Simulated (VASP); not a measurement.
# Be7Te (P-62m) in VASP: further runs

Be7Te is run at these levels: PBE; tasks: single point, relaxation of cell and atoms.

Program: VASP 6.6.1. These are calculated values, not measurements. Logs are shortened: lines on timing, memory, paths and dates and some standing lists are left out, and cuts for length are marked.

## (1) The cell of the first run

The structure is hexagonal, space group P-62m (No. 189). The conventional cell has a = 3.842 Å, b = 3.842 Å, c = 7.821 Å, α = 90.00°, β = 90.00°, γ = 120.00°. Within 2.9 Å of Be (site symmetry m) lie 7 Be at 2.19 to 2.27 Å and 1 Te at 2.52 Å. Be (site symmetry -62m) has 6 Be at 2.20 Å within 2.9 Å. Within 3.4 Å of Te (site symmetry -62m) lie 12 Be at 2.52 to 3.32 Å.

The cell was generated, and may not be a known phase.

## (2) Single point, PBE

File INCAR:

```
PREC = Accurate
ENCUT = 520
EDIFF = 1E-6
ISMEAR = 0
SIGMA = 0.2
LREAL = False
LASPH = True
NELM = 100
ALGO = Fast
ISIF = 2
LWAVE = False
LCHARG = True
GGA = PE
LELF = True
LVHAR = True
NBANDS = 20
```

File KPOINTS:

```
Automatic mesh
0
Gamma
  4 4 3
```

File POSCAR:

```
Be7Te
1.0
    3.8421734400      0.0000000025      0.0000000000
   -1.9210867222      3.3274198035      0.0000000000
    0.0000000000      0.0000000000      7.8205731166
Be Te
7 1
Direct
    0.6588365172      0.0000000000      0.7253146330
    0.0000000000      0.6588365172      0.7253146330
    0.3411634828      0.3411634828      0.7253146330
    0.6588365172      0.0000000000      0.2746853670
    0.0000000000      0.6588365172      0.2746853670
    0.3411634828      0.3411634828      0.2746853670
    0.0000000000      0.0000000000      0.5000000000
    0.0000000000      0.0000000000      0.0000000000
```

Potentials or basis: VASP PAW PBE potentials, release 64 (Be, Te).

The run is started by

```sh
$ cat potpaw_PBE.64/Be/POTCAR potpaw_PBE.64/Te/POTCAR > POTCAR
$ mpirun -np 1 vasp_std > vasp.out
```

OUTCAR:

```text
PREC = Accurate
   ENCUT = 520
   EDIFF = 1E-6
   ISMEAR = 0
   LREAL = False
   LASPH = True
   NELM = 100
   ISIF = 2
   GGA = PE

 ion  position               nearest neighbor table
   1  0.659  0.000  0.725-   2 2.19   3 2.19   2 2.19   3 2.19   7 2.20   3 2.27   2 2.27   8 2.52

   2  0.000  0.659  0.725-   1 2.19   1 2.19   3 2.19   3 2.19   7 2.20   3 2.27   1 2.27   8 2.52

   3  0.341  0.341  0.725-   1 2.19   2 2.19   1 2.19   2 2.19   7 2.20   2 2.27   1 2.27   8 2.52

   4  0.659  0.000  0.275-   5 2.19   6 2.19   5 2.19   6 2.19   7 2.20   6 2.27   5 2.27   8 2.52

   5  0.000  0.659  0.275-   4 2.19   4 2.19   6 2.19   6 2.19   7 2.20   6 2.27   4 2.27   8 2.52

   6  0.341  0.341  0.275-   4 2.19   5 2.19   4 2.19   5 2.19   7 2.20   5 2.27   4 2.27   8 2.52

   7  0.000  0.000  0.500-   3 2.20   6 2.20   5 2.20   2 2.20   1 2.20   4 2.20
   8  0.000  0.000  0.000-   3 2.52   6 2.52   5 2.52   2 2.52   1 2.52   4 2.52

  LATTYP: Found a hexagonal cell.
 ALAT       =     3.8421734400
 C/A-ratio  =     2.0354555146

  Lattice vectors:

 A1 = (   3.8421734400,   0.0000000025,   0.0000000000)
 A2 = (  -1.9210867222,   3.3274198035,   0.0000000000)
 A3 = (   0.0000000000,   0.0000000000,   7.8205731166)

Analysis of symmetry for initial positions (statically):
=====================================================================
 Subroutine PRICEL returns:
 Original cell was already a primitive cell.

 Routine SETGRP: Setting up the symmetry group for a
 hexagonal supercell.

 Subroutine GETGRP returns: Found 12 space group operations
 (whereof 12 operations were pure point group operations)
 out of a pool of 24 trial point group operations.

The static configuration has the point symmetry D_3h.

Analysis of symmetry for dynamics (positions and initial velocities):
=====================================================================
 Subroutine PRICEL returns:
 Original cell was already a primitive cell.

 Routine SETGRP: Setting up the symmetry group for a
 hexagonal supercell.

 Subroutine GETGRP returns: Found 12 space group operations
 (whereof 12 operations were pure point group operations)
 out of a pool of 24 trial point group operations.

The dynamic configuration has the point symmetry D_3h.

 Subroutine INISYM returns: Found 12 space group operations
 (whereof 12 operations are pure point group operations),
 and found     1 'primitive' translations
[... 87 lines left out ...]
   LASPH  =      T    aspherical Exc in radial PAW
   ENCUT  =  520.0 eV  38.22 Ry    6.18 a.u.   7.14  7.14 14.54*2*pi/ulx,y,z
   NELM   =    100;   NELMIN=  2; NELMDL= -5     # of ELM steps
   EDIFF  = 0.1E-05   stopping-criterion for ELM
   LREAL  =      F    real-space projection
[... 7 lines left out ...]
   TEBEG  =    0.0;   TEEND  =   0.0 temperature during run
   PSTRESS=    0.0 pullay stress
   NELECT =      20.0000    total number of electrons
   NUPDOWN=      -1.0000    fix difference up-down
   EMIN   =  10.00;   EMAX   =-10.00  energy-range for DOS
   EFERMI =   0.00;   METHOD = LEGACY
   ISMEAR =     0;   SIGMA  =   0.20  broadening in eV -4-tet -1-fermi 0-gaus
   EFERMI_NEDOS =   21; number of points for ismear=-14 and -15
   IALGO  =     68    algorithm
   IMIX   =      4    mixing-type and parameters
     AMIX     =   0.40;   BMIX     =  1.00
     AMIX_MAG =   1.60;   BMIX_MAG =  1.00
  volume/ion in A,a.u.               =      12.50        84.34
  Fermi-wavevector in a.u.,A,eV,Ry     =   0.957438  1.809295 12.472279  0.916687
  Thomas-Fermi vector in A             =   2.086455
   LORBIT       =      0    0 simple, 1 ext, 2 COOP (PROOUT), +10 PAW based schemes
   GGA     = PE    functional components
   LHFCALC =     F    Hartree Fock is set to
   AEXX    =    0.0000 exact exchange contribution
   IVDW    =     0    specifies the selected vdW correction
   LEPSILON=     F    determine dielectric tensor
   LRPA    =     F    only Hartree local field effects (RPA)
 non-spin polarized calculation
 RMM-DIIS sequential band-by-band and
 Gauss-broadening in eV      SIGMA  =   0.20
  energy-cutoff  :      520.00
  volume of cell :       99.98
 maximum number of plane-waves:      2700
 NGX is ok and might be reduce to    30

 number of electron      19.9999999 magnetization

 Free energy of the ion-electron system (eV)
  ---------------------------------------------------
  ext. energy  EPLUGINS =         0.00000000
  ---------------------------------------------------
  free energy    TOTEN  =       -26.28970107 eV

  energy without entropy =      -26.26628741  energy(sigma->0) =      -26.27799424

 E-fermi :   5.4148     XC(G=0):  -9.7141

 val. band max:        4.9465156460   @ k =   0.0000   0.0000   0.3333
 cond. band min:       5.4787120463   @ k =   0.2500   0.0000   0.0000
 fundamental gap:      0.5321964003
 Fermi energy:         5.4148307975

 k-point     1 :       0.0000    0.0000    0.0000
  band No.  band energies     occupation
      1      -7.4650      2.00000
      2      -3.0475      2.00000
      3      -2.4405      2.00000
      4       1.9474      2.00000
      5       4.1586      2.00000
      6       4.3817      2.00000
[... 173 lines left out ...]
     19      12.3804      0.00000
     20      12.6360      0.00000

------------------------ aborting loop because EDIFF is reached ----------------------------------------

  FORCE on cell =-STRESS in cart. coord.  units (eV):
  Direction    XX          YY          ZZ          XY          YZ          ZX
  --------------------------------------------------------------------------------------
  -------------------------------------------------------------------------------------
  Total       -0.1525547     -0.1525547      0.5847480      0.0000000      0.0000000      0.0000000
  in kB       -2.4446287     -2.4446287      9.3703573      0.0000000      0.0000000      0.0000000
  external PRESSURE =       1.4937000 kB  Pullay stress =       0.0000000 kB

 VOLUME and BASIS-vectors are now :
 -----------------------------------------------------------------------------
  energy-cutoff  :      520.00
  volume of cell :       99.98
      direct lattice vectors                 reciprocal lattice vectors
     3.842173440  0.000000003  0.000000000     0.260269354  0.150266582  0.000000000
    -1.921086722  3.327419804  0.000000000    -0.000000000  0.300533163  0.000000000
     0.000000000  0.000000000  7.820573117     0.000000000  0.000000000  0.127867867

 POSITION                                       TOTAL-FORCE (eV/Angst)
 -----------------------------------------------------------------------------------
      2.53136      0.00000      5.67238        -0.017171     -0.000000     -0.007276
     -1.26568      2.19223      5.67238         0.008586     -0.014871     -0.007276
      0.65540      1.13519      5.67238         0.008586      0.014871     -0.007276
      2.53136      0.00000      2.14820        -0.017171     -0.000000      0.007276
     -1.26568      2.19223      2.14820         0.008586     -0.014871      0.007276
      0.65540      1.13519      2.14820         0.008586      0.014871      0.007276
      0.00000      0.00000      3.91029        -0.000000     -0.000000      0.000000
      0.00000      0.00000      0.00000        -0.000000     -0.000000      0.000000
 -----------------------------------------------------------------------------------
    total drift:                                0.000000      0.000000     -0.000000

  FREE ENERGIE OF THE ION-ELECTRON SYSTEM (eV)
  ---------------------------------------------------
  free  energy   TOTEN  =       -26.2897010662 eV

  energy  without entropy=      -26.2662874139  energy(sigma->0) =      -26.27799424
```

OSZICAR:

```text
N       E                     dE             d eps       ncg     rms          rms(c)
DAV:   1     0.267331647221E+02    0.26733E+02   -0.73643E+03   320   0.806E+02
DAV:   2    -0.256511925833E+02   -0.52384E+02   -0.50027E+02   428   0.141E+02
DAV:   3    -0.281990688899E+02   -0.25479E+01   -0.24680E+01   416   0.260E+01
DAV:   4    -0.282258357483E+02   -0.26767E-01   -0.26735E-01   396   0.300E+00
DAV:   5    -0.282261630598E+02   -0.32731E-03   -0.32728E-03   408   0.387E-01    0.802E+00
RMM:   6    -0.265156377164E+02    0.17105E+01   -0.18949E+00   329   0.439E+00    0.465E+00
RMM:   7    -0.263203205893E+02    0.19532E+00   -0.45068E-01   356   0.231E+00    0.247E+00
RMM:   8    -0.262910530141E+02    0.29268E-01   -0.60164E-02   374   0.118E+00    0.652E-01
RMM:   9    -0.262896074630E+02    0.14456E-02   -0.75672E-03   385   0.501E-01    0.168E-01
RMM:  10    -0.262897063484E+02   -0.98885E-04   -0.10119E-03   398   0.193E-01    0.998E-02
RMM:  11    -0.262897002221E+02    0.61263E-05   -0.24093E-04   379   0.102E-01    0.360E-02
RMM:  12    -0.262897013073E+02   -0.10852E-05   -0.56915E-05   405   0.395E-02    0.249E-02
RMM:  13    -0.262897016602E+02   -0.35294E-06   -0.10690E-05   362   0.198E-02    0.170E-02
RMM:  14    -0.262897010662E+02    0.59403E-06   -0.31266E-06   279   0.983E-03
   1 F= -.26289701E+02 E0= -.26277994E+02  d E =-.234137E-01
```

Run time: 15 s. Hardware: 1 thread of Intel Xeon Platinum 8488C (Sapphire Rapids), shared host; peak memory 0.22 GiB.

Results:

| Quantity | Value |
| --- | --- |
| Free energy | -26.2897 eV |
| Pressure | 0.1 GPa |
| Largest force | 0.019 eV/Å |
| Band gap on the k mesh | zero (bands 10 and 11 overlap by 1.65 eV) |

Forces in eV/Å, atoms in the order of the input:
```
Be  -0.017  0.000 -0.007
Be   0.009 -0.015 -0.007
Be   0.009  0.015 -0.007
Be  -0.017  0.000  0.007
Be   0.009 -0.015  0.007
Be   0.009  0.015  0.007
Be   0.000  0.000  0.000
Te   0.000  0.000  0.000
```

Caveat: the k points lie up to 0.47 Å⁻¹ apart, too coarse for converged energies and pressures of a metal; spin-orbit coupling is left out, which moves the levels of the heavy elements.

## (3) Relaxation of cell and atoms, PBE

This run uses another cell than the first one, of 11.34 Å³/atom.

File INCAR:

```
PREC = Accurate
ENCUT = 600
EDIFF = 1E-6
ISMEAR = 0
SIGMA = 0.2
LREAL = False
LASPH = True
NELM = 80
ALGO = Normal
ISIF = 3
LWAVE = False
LCHARG = False
GGA = PE
IBRION = 2
NSW = 36
EDIFFG = -0.08
```

File KPOINTS:

```
regular mesh
0
Gamma
  4 4 3
```

File POSCAR:

```
Be7Te
1.0
    4.4250834300      0.0000000000      0.0000000000
   -2.2125417200      3.8322346700      0.0000000000
    0.0000000000      0.0000000000      5.3515710100
Be Te
7 1
Direct
    0.7450971400      0.0000000000      0.7134875400
    0.0000000000      0.7450971400      0.7134875400
    0.2549028600      0.2549028600      0.7134875400
    0.7450971400      0.0000000000      0.2865124600
    0.0000000000      0.7450971400      0.2865124600
    0.2549028600      0.2549028600      0.2865124600
    0.0000000000      0.0000000000      0.5000000000
    0.0000000000      0.0000000000      0.0000000000
```

Potentials or basis: VASP PAW PBE potentials, release 64 (Be, Te).

The run is started by

```sh
$ cat potpaw_PBE.64/Be/POTCAR potpaw_PBE.64/Te/POTCAR > POTCAR
$ mpirun -np 1 vasp_std > vasp.out
```

Run time: 2.5 min. Hardware: 1 thread of Intel Xeon Platinum 8488C (Sapphire Rapids), shared host; peak memory 0.25 GiB.

It converged, with:

| Property | Result |
| --- | --- |
| Free energy | -26.2885 eV |
| Relaxed volume | 12.50 Å³/atom |
| Relaxed cell | a = 3.839 Å, b = 3.839 Å, c = 7.837 Å, α = 90.00°, β = 90.00°, γ = 120.00° |
| Space group after relaxing (to 0.1 Å) | P-62m (No. 189) |
| Pressure after relaxing | 0.2 GPa |
| Largest force after relaxing | 0.029 eV/Å |
| Band gap on the k mesh | zero (bands 10 and 11 overlap by 1.67 eV) |

Forces in eV/Å, atoms in the order of the input:
```
Be  -0.021  0.000 -0.020
Be   0.010 -0.018 -0.020
Be   0.010  0.018 -0.020
Be  -0.021  0.000  0.020
Be   0.010 -0.018  0.020
Be   0.010  0.018  0.020
Be   0.000  0.000  0.000
Te   0.000  0.000  0.000
```

Stress tensor (GPa, compression positive):
```
-0.10  0.00  0.00
 0.00 -0.10  0.00
 0.00  0.00  0.66
```

Final structure:
```cif
data_structure
_symmetry_space_group_name_H-M 'P 1'
_symmetry_Int_Tables_number 1
_cell_length_a 3.8391
_cell_length_b 3.8391
_cell_length_c 7.8365
_cell_angle_alpha 90.000
_cell_angle_beta 90.000
_cell_angle_gamma 120.000
_cell_volume 100.02
loop_
_atom_site_label
_atom_site_type_symbol
_atom_site_fract_x
_atom_site_fract_y
_atom_site_fract_z
_atom_site_occupancy
Be1 Be 0.65894 0.00000 0.72567 1
Be2 Be 0.00000 0.65894 0.72567 1
Be3 Be 0.34106 0.34106 0.72567 1
Be4 Be 0.65894 0.00000 0.27433 1
Be5 Be 0.00000 0.65894 0.27433 1
Be6 Be 0.34106 0.34106 0.27433 1
Be7 Be 0.00000 0.00000 0.50000 1
Te1 Te 0.00000 0.00000 0.00000 1
```

Levels at points of the mesh, in eV from the Fermi level:
```tsv
k point	band 6	band 7	band 8	band 9	band 10	band 11	band 12	band 13	band 14	band 15
(0.00, 0.00, 0.00)	-1.01	-1.01	0.17	0.66	1.19	1.23	1.23	1.26	1.26	1.61
(0.50, 0.00, 0.00)	-3.98	-2.87	-2.09	-1.68	-1.31	0.87	1.30	1.87	1.92	2.95
```

Caveat: the k points lie up to 0.47 Å⁻¹ apart in the final cell, too coarse for converged energies and pressures of a metal; a cell axis changed by over 15 % at a fixed basis, so the end point is rough; spin-orbit coupling is left out, which moves the levels of the heavy elements.

The gap in the log of VASP goes by the Fermi energy; the results here count the filled bands.